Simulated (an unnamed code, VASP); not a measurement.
# One calculation of Si, two programs

File POSCAR:

```
Si
1.0
   -2.2972178472      2.2972178472      1.4164681727
    2.2972178472     -2.2972178472      1.4164681727
    2.2972178472      2.2972178472     -1.4164681727
Si
2
Direct
    0.2500000000      0.7500000000      0.5000000000
    0.5000000000      0.5000000000      0.0000000000
```

The input INCAR.step1:

```
SYSTEM = Si
  PREC = Accurate
  ENCUT = 520
  ISMEAR = 0
  SIGMA = 0.15
  LREAL = .FALSE.
  LASPH = .TRUE.
  NELM = 100
  NBANDS = 11
  GGA = PE
  ALGO = Normal
  EDIFF = 1E-4
  LWAVE = .TRUE.
  LCHARG = .FALSE.
```

File INCAR.step2:

```
SYSTEM = Si
  PREC = Accurate
  ENCUT = 520
  EDIFF = 1E-6
  ISMEAR = 0
  SIGMA = 0.15
  LREAL = .FALSE.
  LASPH = .TRUE.
  NELM = 100
  ALGO = Normal
  ISIF = 2
  LWAVE = .FALSE.
  LCHARG = .FALSE.
  METAGGA = R2SCAN
  LMIXTAU = .TRUE.
  NBANDS = 11
  ISTART = 1
```

KPOINTS

```
Automatic mesh
0
G
  22 22 22
  0 0 0
```

Input for the unnamed code:

```yaml
crystal:
  lattice:
    - [-2.2972178472, 2.2972178472, 1.4164681727]
    - [2.2972178472, -2.2972178472, 1.4164681727]
    - [2.2972178472, 2.2972178472, -1.4164681727]
  atoms:
    - { symbol: Si, position: [0.25, 0.75, 0.5] }
    - { symbol: Si, position: [0.5, 0.5, 0.0] }
basis:
  ecutwfc: 500
kpoints:
  mp_grid: { grid: [22, 22, 22] }
hamiltonian:
  xc: r2scan
scf:
  occupations: { method: gaussian, width: 0.15 }
output:
  forces: true
  stress: true
  eigenvalues: true
```

Alike in both runs: task single point; functional r2SCAN; k mesh 22 × 22 × 22; occupations gaussian, width 0.15 eV; no spin polarisation.

|  | VASP | unnamed code |
| --- | --- | --- |
| version | VASP 6.6.1 | unnamed code |
| potentials or method | VASP PAW PBE potentials, release 64 (Si) | scalar-relativistic, plane waves, PAW |
| plane-wave cutoff (eV) | 520 | 500 |
| valence electrons in the cell | 8 | 8 |

VASP gave:

```
gap on the k mesh at the Fermi level (eV)                     : none
pressure (GPa)                                                : 5.4
traceless stress, the component that is largest in VASP (GPa) : -6.00
```

Q: Which values does the unnamed code return?

A: gap on the k mesh at the Fermi level (eV): none; pressure (GPa): 5.5; traceless stress, the component that is largest in VASP (GPa): -6.15.

VASP's potentials were made for PBE, not for r2SCAN. A gap of «none» marks a metal or a gap that the smearing closes.

Run times:

|  | unnamed code | VASP |
| --- | --- | --- |
| wall time | 25 s | not given |
| run on | 1 thread | 1 core |
| processor | Arm Neoverse V2 | Intel Xeon 8259CL |
| launch command | `dft run input.yaml --threads 1 --pin off --max-ram 2560MiB --backend cpu --events-out ev --progress --plain --runs-dir out` | `mpirun -np 1 vasp_std > vasp.out` |

Each run was timed once on a shared host, so it is rough. A run may also have computed things that aren't shown. The unnamed code was a development build. These times show the scale of the cost.
